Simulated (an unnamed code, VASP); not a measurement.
## Two plane-wave programs on Tl

```xyz
2
Lattice="0.0000 3.2423 3.2423 3.2423 0.0000 3.2423 3.2423 3.2423 0.0000" Properties=species:S:1:pos:R:3 pbc="T T T"
Tl   -0.8106   -0.8106   -0.8106
Tl    0.8106    0.8106    0.8106
```

Alike in both runs: task relaxation of cell and atoms; functional LDA; k mesh 11 × 11 × 11; occupations fermi-dirac, width 0.05 eV; no spin polarisation.

```csv
,VASP,unnamed code
version,VASP 6.6.1,unnamed code
potentials or method,"VASP PAW LDA potentials, release 64 (Tl_d)","PAW with the unnamed code's default frozen-core files, scalar-relativistic"
plane-wave cutoff (eV),600,420
valence electrons in the cell,26,26
```

The unnamed code gave:

| Quantity | Value |
| --- | --- |
| relaxed volume (Å³/atom) | 38.26 |
| relaxed length of the cell vector where the two differ most in proportion (Å) | 4.765 |

Problem. Estimate VASP's values.

Solution. Relaxed volume (Å³/atom): 38.30; relaxed length of the cell vector where the two differ most in proportion (Å): 4.767.

LDA's correlation is that of Perdew and Zunger in VASP and of Perdew and Wang (1992) in the unnamed code.

Neither program's run includes spin-orbit coupling.

Run times:

- unnamed code: 12 s of wall time on 1 thread of an Intel Xeon Platinum 8375C (Ice Lake), started by `dft run input.yaml --threads 1 --pin off --max-ram 3072MiB --backend cpu --events-out ev --progress --plain --runs-dir out`.

Each run was timed once on a shared host, so it is rough. The unnamed code's time covers its whole relaxation, of 5 steps. The unnamed code was a development build. These times show the scale of the cost.
